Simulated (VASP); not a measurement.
# Au (Fm-3m) in VASP: notebook

The runs below take Au through single point, with PBE.

Program: VASP 6.6.1. These are calculated values, not measurements. Logs are shortened: lines on timing, memory, paths and dates and some standing lists are left out, and cuts for length are marked.

## Step 1: The cell of the first run

It takes space group Fm-3m (No. 225, cubic). Conventional cell: a = 4.185 Å, b = 4.185 Å, c = 4.185 Å, α = 90.00°, β = 90.00°, γ = 90.00°. Au (site symmetry m-3m) has 12 Au at 2.96 Å within 3.9 Å.

## Step 2: Single point, PBE (volume scaled by 1.02)

Contents of INCAR:

```
PREC = Accurate ; ENCUT = 520
EDIFF = 1E-6 ; ISMEAR = -1
SIGMA = 0.03 ; LREAL = F
LASPH = T ; NELM = 60
ALGO = Normal ; ISIF = 2
LWAVE = F ; LCHARG = T
GGA = PE ; LELF = T
LVHAR = T ; NBANDS = 12
```

Contents of KPOINTS:

```
regular mesh
0
Gamma
  14 14 14
```

Contents of POSCAR:

```
Au
1.0
    0.0000000000      2.0923130622      2.0923130622
    2.0923130622      0.0000000000      2.0923130622
    2.0923130622      2.0923130622      0.0000000000
Au
1
Direct
    0.0000000000      0.0000000000      0.0000000000
```

Potentials or basis: VASP PAW PBE potentials, release 64 (Au).

Started as:

```
> cat potpaw_PBE.64/Au/POTCAR > POTCAR
> mpirun -np 1 vasp_std > vasp.out
```

OUTCAR:

```text
PREC = Accurate
   ENCUT = 520
   EDIFF = 1E-6
   ISMEAR = -1
   LREAL = F
   LASPH = T
   NELM = 60
   ISIF = 2
   GGA = PE

 ion  position               nearest neighbor table
   1  0.000  0.000  0.000-

  LATTYP: Found a face centered cubic cell.
 ALAT       =     4.1846261244

  Lattice vectors:

 A1 = (   0.0000000000,   2.0923130622,   2.0923130622)
 A2 = (   2.0923130622,   0.0000000000,   2.0923130622)
 A3 = (   2.0923130622,   2.0923130622,   0.0000000000)

Analysis of symmetry for initial positions (statically):
=====================================================================
 Subroutine PRICEL returns:
 Original cell was already a primitive cell.

 Routine SETGRP: Setting up the symmetry group for a
 face centered cubic supercell.

 Subroutine GETGRP returns: Found 48 space group operations
 (whereof 48 operations were pure point group operations)
 out of a pool of 48 trial point group operations.

The static configuration has the point symmetry O_h .

Analysis of symmetry for dynamics (positions and initial velocities):
=====================================================================
 Subroutine PRICEL returns:
 Original cell was already a primitive cell.

 Routine SETGRP: Setting up the symmetry group for a
 face centered cubic supercell.

 Subroutine GETGRP returns: Found 48 space group operations
 (whereof 48 operations were pure point group operations)
 out of a pool of 48 trial point group operations.

The dynamic configuration has the point symmetry O_h .

 Subroutine INISYM returns: Found 48 space group operations
 (whereof 48 operations are pure point group operations),
 and found     1 'primitive' translations

----------------------------------------------------------------------------------------

                                     Primitive cell

  volume of cell :      18.3193

  direct lattice vectors                    reciprocal lattice vectors
     0.000000000  2.092313062  2.092313062    -0.238969975  0.238969975  0.238969975
     2.092313062  0.000000000  2.092313062     0.238969975 -0.238969975  0.238969975
     2.092313062  2.092313062  0.000000000     0.238969975  0.238969975 -0.238969975

  length of vectors
     2.958977509  2.958977509  2.958977509     0.413908138  0.413908138  0.413908138

  position of ions in fractional coordinates (direct lattice)
     0.000000000  0.000000000  0.000000000

  ion indices of the primitive-cell ions
   primitive index   ion index
                 1           1

----------------------------------------------------------------------------------------

 KPOINTS: regular mesh

Automatic generation of k-mesh.
 Grid dimensions read from file:
 generate k-points for:   14   14   14

 Generating k-lattice:

  Cartesian coordinates                     Fractional coordinates (reciprocal lattice)
    -0.017069284  0.017069284  0.017069284     0.071428571  0.000000000  0.000000000
     0.017069284 -0.017069284  0.017069284     0.000000000  0.071428571  0.000000000
     0.017069284  0.017069284 -0.017069284     0.000000000  0.000000000  0.071428571

  Length of vectors
     0.029564867  0.029564867  0.029564867

  Shift w.r.t. Gamma in fractional coordinates (k-lattice)
     0.000000000  0.000000000  0.000000000

 Subroutine IBZKPT returns following result:
 ===========================================

 Found    104 irreducible k-points:

 Following reciprocal coordinates:
            Coordinates               Weight
  0.000000  0.000000  0.000000      1.000000
  0.071429  0.000000  0.000000      8.000000
  0.142857  0.000000  0.000000      8.000000
  0.214286  0.000000  0.000000      8.000000
  0.285714  0.000000  0.000000      8.000000
  0.357143  0.000000  0.000000      8.000000
[... 16 lines left out ...]
  0.214286  0.142857  0.000000     24.000000
  0.285714  0.142857  0.000000     24.000000
 [... further k-points ...]
   k-points           NKPTS =    104   k-points in BZ     NKDIM =    104   number of bands    NBANDS=     12
   number of dos      NEDOS =    301   number of ions     NIONS =      1
   total plane-waves  NPLWV =  13824
   dimension x,y,z NGX =    24 NGY =   24 NGZ =   24
   dimension x,y,z NGXF=    48 NGYF=   48 NGZF=   48
   ions per type =               1
   NGX,Y,Z   is equivalent  to a cutoff of  13.48, 13.48, 13.48 a.u.
   NGXF,Y,Z  is equivalent  to a cutoff of  26.97, 26.97, 26.97 a.u.
 SYSTEM =  unknown system
   PREC   = accura    normal or accurate (medium, high low for compatibility)
   ISTART =      0    job   : 0-new  1-cont  2-samecut
   ICHARG =      2    charge: 1-file 2-atom 10-const
   ISPIN  =      1    spin polarized calculation?
   LNONCOLLINEAR =      F non collinear calculations
   LSORBIT =      F    spin-orbit coupling
   LASPH  =      T    aspherical Exc in radial PAW
   ENCUT  =  520.0 eV  38.22 Ry    6.18 a.u.   5.50  5.50  5.50*2*pi/ulx,y,z
   NELM   =     60;   NELMIN=  2; NELMDL= -5     # of ELM steps
   EDIFF  = 0.1E-05   stopping-criterion for ELM
   LREAL  =      F    real-space projection
   EDIFFG = 0.1E-04   stopping-criterion for IOM
   NSW    =      0    number of steps for IOM
   IBRION =     -1    ionic relax: 0-MD 1-quasi-New 2-CG
   NFREE  =      0    steps in history (QN), initial steepest desc. (CG)
   ISIF   =      2    stress and relaxation
   ISYM   =      2    0-nonsym 1-usesym 2-fastsym
   POTIM  = 0.5000    time-step for ionic-motion
   TEBEG  =    0.0;   TEEND  =   0.0 temperature during run
   PSTRESS=    0.0 pullay stress
   NELECT =      11.0000    total number of electrons
   NUPDOWN=      -1.0000    fix difference up-down
   EMIN   =  10.00;   EMAX   =-10.00  energy-range for DOS
   EFERMI =   0.00;   METHOD = LEGACY
   ISMEAR =    -1;   SIGMA  =   0.03  broadening in eV -4-tet -1-fermi 0-gaus
   EFERMI_NEDOS =   21; number of points for ismear=-14 and -15
   IALGO  =     38    algorithm
   IMIX   =      4    mixing-type and parameters
     AMIX     =   0.40;   BMIX     =  1.00
     AMIX_MAG =   1.60;   BMIX_MAG =  1.00
  volume/ion in A,a.u.               =      18.32       123.63
  Fermi-wavevector in a.u.,A,eV,Ry     =   1.381134  2.609964 25.953526  1.907530
  Thomas-Fermi vector in A             =   2.505946
   LORBIT       =      0    0 simple, 1 ext, 2 COOP (PROOUT), +10 PAW based schemes
   GGA     = PE    functional components
   LHFCALC =     F    Hartree Fock is set to
   AEXX    =    0.0000 exact exchange contribution
   IVDW    =     0    specifies the selected vdW correction
   LEPSILON=     F    determine dielectric tensor
   LRPA    =     F    only Hartree local field effects (RPA)
 non-spin polarized calculation
  energy-cutoff  :      520.00
  volume of cell :       18.32
 maximum number of plane-waves:       531
 NGX is ok and might be reduce to    24
   NGX = 11   NGY = 11   NGZ = 11

 number of electron      11.0000000 magnetization

 Free energy of the ion-electron system (eV)
  ---------------------------------------------------
  ext. energy  EPLUGINS =         0.00000000
  ---------------------------------------------------
  free energy    TOTEN  =        -3.21511416 eV

  energy without entropy =       -3.21427339  energy(sigma->0) =       -3.21469377

 E-fermi :   8.2375     XC(G=0): -12.2880

 val. band max:        8.1984179706   @ k =   0.5000   0.0714   0.0000
 cond. band min:       8.2849739462   @ k =   0.5000   0.3571   0.1429
 fundamental gap:      0.0865559757
 Fermi energy:         8.2374573543

 k-point     1 :       0.0000    0.0000    0.0000
  band No.  band energies     occupation
      1      -0.8007      2.00000
      2       3.9897      2.00000
      3       3.9897      2.00000
      4       3.9897      2.00000
      5       5.3219      2.00000
      6       5.3219      2.00000
      7      22.9103      0.00000
      8      26.4935      0.00000
      9      26.4935      0.00000
     10      26.4935      0.00000
     11      31.1750      0.00000
     12      35.0683      0.00000

 k-point     2 :       0.0714    0.0000    0.0000
  band No.  band energies     occupation
      1      -0.6342      2.00000
      2       3.9407      2.00000
      3       4.0438      2.00000
      4       4.0438      2.00000
      5       5.2992      2.00000
      6       5.2992      2.00000
      7      23.0773      0.00000
      8      25.3885      0.00000
      9      26.6654      0.00000
     10      26.6654      0.00000
     11      31.8309      0.00000
     12      33.6375      0.00000

 k-point     3 :       0.1429    0.0000    0.0000
  band No.  band energies     occupation
      1      -0.1571      2.00000
      2       3.8335      2.00000
      3       4.1689      2.00000
      4       4.1689      2.00000
      5       5.2715      2.00000
      6       5.2715      2.00000
      7      22.8077      0.00000
      8      23.8782      0.00000
      9      27.1081      0.00000
     10      27.1081      0.00000
     11      30.4533      0.00000
     12      32.5267      0.00000
[... 286 lines left out ...]
 k-point    23 :       0.2143    0.1429    0.0000
  band No.  band energies     occupation
      1       0.6031      2.00000
      2       3.4299      2.00000
      3       4.4514      2.00000
      4       4.5380      2.00000
      5       4.9158      2.00000
      6       5.6087      2.00000
      7      22.5574      0.00000
      8      24.2636      0.00000
      9      24.6332      0.00000
     10      26.0385      0.00000
     11      28.3879      0.00000
     12      32.3068      0.00000

 k-point    24 :       0.2857    0.1429    0.0000
  band No.  band energies     occupation
      1       1.2965      2.00000
      2       3.3633      2.00000
      3       4.2515      2.00000
      4       4.6043      2.00000
      5       5.3825      2.00000
      6       5.8235      2.00000
      7      19.8163      0.00000
      8      24.0305      0.00000
      9      24.1803      0.00000
     10      25.9991      0.00000
     11      28.5047      0.00000
     12      32.2170      0.00000

 [... further k-points ...]

------------------------ aborting loop because EDIFF is reached ----------------------------------------

  FORCE on cell =-STRESS in cart. coord.  units (eV):
  Direction    XX          YY          ZZ          XY          YZ          ZX
  --------------------------------------------------------------------------------------
  -------------------------------------------------------------------------------------
  Total       -0.3249737     -0.3249737     -0.3249737      0.0000000      0.0000000     -0.0000000
  in kB      -28.4216206    -28.4216206    -28.4216206      0.0000000      0.0000000     -0.0000000
  external PRESSURE =     -28.4216206 kB  Pullay stress =       0.0000000 kB

 VOLUME and BASIS-vectors are now :
 -----------------------------------------------------------------------------
  energy-cutoff  :      520.00
  volume of cell :       18.32
      direct lattice vectors                 reciprocal lattice vectors
     0.000000000  2.092313062  2.092313062    -0.238969975  0.238969975  0.238969975
     2.092313062  0.000000000  2.092313062     0.238969975 -0.238969975  0.238969975
     2.092313062  2.092313062  0.000000000     0.238969975  0.238969975 -0.238969975

 POSITION                                       TOTAL-FORCE (eV/Angst)
 -----------------------------------------------------------------------------------
      0.00000      0.00000      0.00000         0.000000      0.000000      0.000000
 -----------------------------------------------------------------------------------
    total drift:                                0.000000     -0.000000     -0.000000

  FREE ENERGIE OF THE ION-ELECTRON SYSTEM (eV)
  ---------------------------------------------------
  free  energy   TOTEN  =        -3.2151141636 eV

  energy  without entropy=       -3.2142733862  energy(sigma->0) =       -3.21469377
```

It took 43 s on 1 thread of AMD EPYC 7R13, shared host; peak memory 0.13 GiB.

What came out:

| Item | Value |
| --- | --- |
| Free energy | -3.2151 eV |
| Pressure | -2.8 GPa |

Levels at points of the mesh, in eV from the Fermi level:
```tsv
k point	band 2	band 3	band 4	band 5	band 6	band 7	band 8	band 9	band 10	band 11
(0.00, 0.00, 0.00)	-4.25	-4.25	-4.25	-2.92	-2.92	14.67	18.26	18.26	18.26	22.94
(0.50, 0.00, 0.00)	-4.28	-4.28	-1.86	-1.86	-0.55	2.77	14.11	16.66	16.66	23.93
(0.50, 0.50, 0.00)	-6.07	-1.90	-1.58	-1.58	1.30	5.29	9.88	9.88	16.51	18.92
```

Caveat: spin-orbit coupling is left out, which moves the levels of the heavy elements.

## Step 3: Single point, PBE (volume scaled by 1.06)

Contents of INCAR:

```
PREC = Accurate
ENCUT = 520
EDIFF = 1E-6
ISMEAR = -1
SIGMA = 0.03
LREAL = F
LASPH = T
NELM = 60
ALGO = Normal
ISIF = 2
LWAVE = F
LCHARG = F
GGA = PE
NBANDS = 12
```

KPOINTS is that of step 2.

Contents of POSCAR:

```
Au
1.0
    0.0000000000      2.1193136282      2.1193136282
    2.1193136282      0.0000000000      2.1193136282
    2.1193136282      2.1193136282      0.0000000000
Au
1
Direct
    0.0000000000      0.0000000000      0.0000000000
```

Potentials or basis: VASP PAW PBE potentials, release 64 (Au).

Started as:

```
> cat potpaw_PBE.64/Au/POTCAR > POTCAR
> mpirun -np 1 vasp_std > vasp.out
```

Run time: 42 s. Hardware: 1 thread of AMD EPYC 7R13, shared host; peak memory 0.12 GiB.

It converged, with:

| Property | Result |
| --- | --- |
| Free energy | -3.1933 eV |
| Pressure | -6.9 GPa |

Levels at points of the mesh, in eV from the Fermi level:
```
           k point  band 4  band 5  band 6  band 7  band 8  band 9
(0.00, 0.00, 0.00)   -4.09   -2.84   -2.84   14.67   18.03   18.03
(0.50, 0.00, 0.00)   -1.86   -1.86   -0.41    2.57   14.10   16.33
(0.50, 0.50, 0.00)   -1.59   -1.59    1.38    4.98    9.74    9.74
```

Caveat: spin-orbit coupling is left out, which moves the levels of the heavy elements.
